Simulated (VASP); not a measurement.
A run of VASP 6.6.1 is set up as follows.

File INCAR:

```
  PREC = Accurate
  ENCUT = 520
  EDIFF = 1E-6
  ISMEAR = -1
  SIGMA = 0.03
  LREAL = F
  LASPH = T
  NELM = 60
  ALGO = Normal
  ISIF = 2
  LWAVE = F
  LCHARG = F
  GGA = PS
  NBANDS = 29
```

Contents of KPOINTS:

```
Automatic mesh
0
Gamma
  6 6 6
```

File POSCAR:

```
Sb2PdN4
1.0
   -2.9280631272      2.9280631272      3.2206463720
    2.9280631272     -2.9280631272      3.2206463720
    2.9280631272      2.9280631272     -3.2206463720
Sb Pd N
2 1 4
Direct
    0.5000000000      0.0000000000      0.5000000000
    0.0000000000      0.5000000000      0.5000000000
    0.0000000000      0.0000000000      0.0000000000
    0.6749202824      0.1147660412      0.0000000000
    0.3250797176      0.3250797176      0.4398457588
    0.1147660412      0.6749202824      0.0000000000
    0.8852339588      0.8852339588      0.5601542412
```

Potentials or basis: VASP PAW PBE potentials, release 64 (Sb, Pd, N).

Command:

```sh
$ cat potpaw_PBE.64/Sb/POTCAR potpaw_PBE.64/Pd/POTCAR potpaw_PBE.64/N/POTCAR > POTCAR
$ mpirun -np 1 vasp_std > vasp.out
```

Problem. Predict the largest force.

Solution. 0.011 eV/Å.

Problem. Estimate the pressure.

Solution. 0.0 GPa.

Problem. Predict the band gap on the k mesh.

Solution. Zero (bands 20 and 21 overlap by 0.64 eV).

Stress tensor (GPa, compression positive):
```
 0.02  0.00  0.00
 0.00  0.02  0.00
 0.00  0.00 -0.14
```

Caveat: the PAW data sets were made with another functional, which shifts forces and pressure a little; spin-orbit coupling is left out, which moves the levels of the heavy elements.

The PBEsol single point behind this (7 atoms in its input) took 3.9 min of wall time on one MPI rank of AMD EPYC 7571. The host was shared, so the time is rough.
